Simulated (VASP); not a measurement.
SiC: single point with PBE

Crystal: SiC.

```xyz
32
Lattice="-4.3797 4.3797 -4.3797 4.3797 4.3797 4.3797 4.3797 -4.3797 -4.3797" Properties=species:S:1:pos:R:3 pbc="T T T"
Si    3.2848   -3.2848   -3.2848
Si    3.2848   -1.0949   -1.0949
Si    3.2848    1.0949    1.0949
Si    3.2848    3.2848    3.2848
Si    1.0949   -1.0949   -3.2848
Si    1.0949    1.0949   -1.0949
Si    1.0949    3.2848    1.0949
Si    5.4746    1.0949   -1.0949
Si   -1.0949    1.0949   -3.2848
Si   -1.0949    3.2848   -1.0949
Si    3.2848    1.0949   -3.2848
Si    3.2848    3.2848   -1.0949
Si   -3.2848    3.2848   -3.2848
Si    1.0949    1.0949   -5.4746
Si    1.0949    3.2848   -3.2848
Si    1.0949    5.4746   -1.0949
C     0.0000    0.0000    0.0000
C     4.3797   -2.1899   -2.1899
C     4.3797    0.0000    0.0000
C     4.3797    2.1899    2.1899
C     2.1899   -2.1899   -4.3797
C     2.1899    0.0000   -2.1899
C     2.1899    2.1899    0.0000
C     2.1899    4.3797    2.1899
C     0.0000    0.0000   -4.3797
C     0.0000    2.1899   -2.1899
C     0.0000    4.3797    0.0000
C     4.3797    2.1899   -2.1899
C    -2.1899    2.1899   -4.3797
C    -2.1899    4.3797   -2.1899
C     2.1899    2.1899   -4.3797
C     2.1899    4.3797   -2.1899
```

```
Program                : VASP 6.6.1
Task                   : single point
Functional             : PBE
Potentials or basis    : VASP PAW PBE potentials, release 64 (Si, C)
Cutoff                 : 600 eV
k mesh                 : 1 × 1 × 1, shifted
Occupations            : fermi-dirac, width 0.01 eV
Spin                   : no spin polarisation
Dipole correction      : no
Further INCAR settings : LREAL = Auto; ALGO = Normal; EDIFF = 1e-06; NBANDS = 86
```

```
Pressure               : 0.3 GPa
Band gap on the k mesh : 4.28 eV
```

Levels at points of the mesh, in eV from the valence-band top:
```tsv
k point	band 61	band 62	band 63	band 64	band 65	band 66	band 67	band 68
(0.25, 0.25, 0.25)	0.00	0.00	0.00	0.00	4.28	4.28	4.28	4.28
```

Wall time 2.1 min on 1 thread of Intel(R) Xeon(R) Processor (Emerald Rapids), on a shared host, peak memory 0.52 GiB.

Caveat: the k points lie up to 1.01 Å⁻¹ apart; a shifted mesh leaves out Γ, where band edges can lie. A k mesh can miss the band edges.
